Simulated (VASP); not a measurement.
# Si: single point with PBE

Si:

```
CELL_PARAMETERS angstrom
7.03391 -1.95596 0.02384
7.03391 1.95596 0.02384
-0.73829 0.00000 6.17231
ATOMIC_POSITIONS crystal
Si 0.01692 0.09440 0.87412
Si 0.90560 0.98308 0.12588
Si 0.51631 0.60215 0.65363
Si 0.39785 0.48369 0.34637
Si 0.32120 0.10459 0.05707
Si 0.89541 0.67880 0.94293
Si 0.70038 0.75367 0.58560
Si 0.24633 0.29962 0.41440
```

This cell differs from its parent crystal: atoms displaced along a vibrational mode, the cell strained.

```yaml
Program: VASP 6.6.1
Task: single point
Functional: PBE
Potentials_or_basis: VASP PAW PBE potentials, release 64 (Si)
Cutoff: 520 eV
k_mesh: 10 × 10 × 6
Occupations: gaussian, width 0.03 eV
Spin: no spin polarisation
```

| Quantity | Value |
| --- | --- |
| Pressure | -1.3 GPa |
| Largest force | 0.727 eV/Å |
| Band gap on the k mesh | 0.47 eV (least direct gap 0.83 eV) |

Forces on the atoms (eV/Å):
```
Si   0.517 -0.275  0.182
Si  -0.517 -0.275 -0.182
Si   0.231 -0.208 -0.055
Si  -0.231 -0.208  0.055
Si  -0.363  0.628  0.054
Si   0.363  0.628 -0.054
Si  -0.131 -0.145  0.098
Si   0.131 -0.145 -0.098
```

Stress tensor (GPa, compression positive):
```
-2.90  0.00 -1.15
 0.00 -2.40  0.00
-1.15  0.00  1.39
```

Levels at points of the mesh, in eV from the valence-band top:
```tsv
k point	band 12	band 13	band 14	band 15	band 16	band 17	band 18	band 19	band 20	band 21
(0.00, 0.00, 0.00)	-1.48	-1.02	-0.98	-0.72	0.00	0.84	0.98	1.26	1.67	1.95
(0.50, 0.00, 0.00)	-3.29	-3.03	-2.86	-2.30	-1.92	0.66	1.41	1.43	2.35	2.81
(0.50, 0.50, 0.00)	-1.95	-1.53	-1.43	-1.43	-0.20	0.63	0.98	1.76	1.81	1.87
(0.00, 0.00, 0.50)	-2.38	-1.84	-1.73	-1.17	-0.90	0.68	0.95	1.51	1.98	2.03
(0.50, 0.00, 0.50)	-3.25	-2.19	-1.83	-1.74	-1.51	0.85	1.03	1.47	1.54	2.27
(0.50, 0.50, 0.50)	-2.43	-2.01	-1.79	-1.44	-1.36	0.47	0.99	1.03	1.86	2.41
```

Wall time 23 min on 1 thread of Intel Xeon 8259CL, with other jobs on the host, peak memory 0.7 GiB.

Caveat: the cell differs from its parent crystal (atoms displaced along a vibrational mode, the cell strained). A k mesh can miss the band edges.
